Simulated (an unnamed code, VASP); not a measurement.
Two plane-wave programs on SnS2

```
CELL_PARAMETERS angstrom
3.66500 0.00000 0.00000
-1.83250 3.17398 0.00000
0.00000 0.00000 31.91554
ATOMIC_POSITIONS crystal
S 0.00000 0.00000 0.45109
S 0.66667 0.33333 0.54894
Sn 0.33333 0.66667 0.50001
```

Alike in both runs: task single point; functional PBE; dispersion D3(BJ); k mesh 9 × 9 × 1; occupations gaussian, width 0.02 eV; no spin polarisation.

|  | VASP | unnamed code |
| --- | --- | --- |
| version | VASP 6.6.1 | unnamed code |
| potentials or method | VASP PAW PBE potentials, release 64 (S, Sn_d), cutoff 400 eV | scalar-relativistic, plane waves, PAW |
| valence electrons in the cell | 26 | 26 |

The unnamed code gave:

```
gap on the k mesh at the Fermi level (eV) : 1.36
least direct gap on the mesh (eV)         : 1.67
rms of the force components (eV/Å)        : 0.373
```

Task: What did VASP give for the same quantities?

Result: gap on the k mesh at the Fermi level (eV): 1.36; least direct gap on the mesh (eV): 1.67; rms of the force components (eV/Å): 0.376.

The unnamed code's warnings: structure snapped to symmetry.

Time and hardware:

|  | VASP | unnamed code |
| --- | --- | --- |
| wall time | not given | 4.2 s |
| run on | 1 core | 1 thread |
| processor | Intel Xeon 6975P-C (Granite Rapids) | Intel Xeon Platinum 8488C (Sapphire Rapids) |
| launch command | `mpirun -np 1 vasp_std > vasp.out` | `dft run input.yaml --threads 1 --pin off --max-ram 3072MiB --backend cpu --events-out ev --progress --plain --runs-dir out` |

Each time is that of a single run on a host shared with other jobs, which can slow it. A run may also have computed things that aren't shown. The unnamed code was a development build.
